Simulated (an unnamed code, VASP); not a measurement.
**Two plane-wave programs on MgI2**

```
Mg I
1.0
     4.13073    0.00000    0.00000
    -2.06536    3.57731    0.00000
     0.00000    0.00000    6.70824
Mg I
1 2
Direct
  0.00000 0.00000 0.00000
  0.33333 0.66667 0.75290
  0.66667 0.33333 0.24710
```

Alike in both runs: task single point; functional PBEsol; k mesh 6 × 6 × 4; occupations gaussian, width 0.02 eV; no spin polarisation.

```csv
,VASP,unnamed code
version,VASP 6.6.1,unnamed code
potentials or method,"VASP PAW PBE potentials, release 64 (Mg, I)","scalar-relativistic, plane waves, PAW"
plane-wave cutoff (eV),520,420
valence electrons in the cell,16,44
```

|  | VASP | unnamed code | unnamed code less VASP |
| --- | --- | --- | --- |
| gap on the k mesh at the Fermi level (eV) | 3.36 | 3.38 | +0.015 |
| least direct gap on the mesh (eV) | 3.54 | 3.55 | +0.011 |
| pressure (GPa) | 0.3 | 0.4 | +0.03 |
| traceless stress, the component that is largest in VASP (GPa) | 0.32 | 0.31 | -0.004 |

VASP's potentials were made for PBE, not for PBEsol. With one functional, cell and mesh, what is left measures potentials, basis and numerics. VASP's potentials hold 16 valence electrons a cell and the unnamed code's 44, so a difference there can come from the potentials and not from the codes.

Neither program's run includes spin-orbit coupling.

Run times:

- unnamed code: 16 s of wall time on 1 thread of an Arm Neoverse V2, started by `dft run input.yaml --threads 1 --pin off --max-ram 2560MiB --backend cpu --events-out ev --progress --plain --runs-dir out`.

Each time is that of a single run on a host shared with other jobs, which can slow it. A time includes anything else that the run computed. The unnamed code was a development build.
